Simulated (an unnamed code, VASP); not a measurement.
MoS2: VASP beside the unnamed code

INCAR

```
SYSTEM = MoS2
ALGO = Normal ; EDIFF = 1E-6
ENCUT = 520 ; GGA = PE
ISIF = 2 ; ISMEAR = 0
IVDW = 12 ; LASPH = .True.
LCHARG = .True. ; LELF = .True.
LREAL = .False. ; LVHAR = .True.
LWAVE = .False. ; NBANDS = 20
NELM = 100 ; PREC = Accurate
SIGMA = 0.05
```

KPOINTS

```
k-points
0
Gamma
  12 12 12
  0 0 0
```

File POSCAR:

```
MoS2
1.0
    1.5291801475      0.8828725698      5.9065869609
   -1.5291801475      0.8828725698      5.9065869609
    0.0000000000     -1.7657451397      5.9065869609
Mo S
1 2
Direct
    0.0000172715      0.0000172715      0.0000172715
    0.7535591261      0.7535591261      0.7535591261
    0.5797236024      0.5797236024      0.5797236024
```

Input for the unnamed code:

```yaml
crystal:
  lattice:
    - [1.5291801475, 0.8828725698, 5.9065869609]
    - [-1.5291801475, 0.8828725698, 5.9065869609]
    - [0.0, -1.7657451397, 5.9065869609]
  atoms:
    - { symbol: Mo, position: [1.72715e-05, 1.72715e-05, 1.72715e-05] }
    - { symbol: S, position: [0.7535591261, 0.7535591261, 0.7535591261] }
    - { symbol: S, position: [0.5797236024, 0.5797236024, 0.5797236024] }
basis:
  ecutwfc: 420
kpoints:
  mp_grid: { grid: [12, 12, 12] }
hamiltonian:
  xc: pbe
  dispersion: d3bj
scf:
  occupations: { method: gaussian, width: 0.05 }
output:
  forces: true
  stress: true
  eigenvalues: true
```

Change from the starting cell: strain -0.030 along x and y, -0.015 along z, atoms carried along.

Alike in both runs: task single point; functional PBE; dispersion D3(BJ); k mesh 12 × 12 × 12; occupations gaussian, width 0.05 eV; no spin polarisation.

|  | VASP | unnamed code |
| --- | --- | --- |
| version | VASP 6.6.1 | unnamed code |
| potentials or method | VASP PAW PBE potentials, release 64 (Mo_sv, S) | scalar-relativistic, plane waves, PAW |
| plane-wave cutoff (eV) | 520 | 420 |
| valence electrons in the cell | 26 | 26 |

|  | VASP | unnamed code | unnamed code less VASP |
| --- | --- | --- | --- |
| gap on the k mesh at the Fermi level (eV) | 0.78 | 0.76 | -0.019 |
| least direct gap on the mesh (eV) | 2.05 | 2.05 | -0.006 |
| pressure (GPa) | 13.7 | 13.9 | +0.19 |
| traceless stress, the component that is largest in VASP (GPa) | -1.13 | -1.08 | +0.057 |
| rms of the force components (eV/Å) | 0.533 | 0.543 | +0.0103 |

Atom by atom the forces differ by 0.010 eV/Å (rms over components).

Time and hardware:

- unnamed code: 15 s of wall time on 2 threads of an Intel Xeon at 2.5 GHz (Skylake/Cascade Lake), started by `dft run input.yaml --threads 2 --pin off --max-ram 5120MiB --backend cpu --events-out ev --progress --plain --runs-dir out`.

Each time is that of a single run on a shared host, so it is rough. A time includes anything else that the run computed. The unnamed code was a development build.
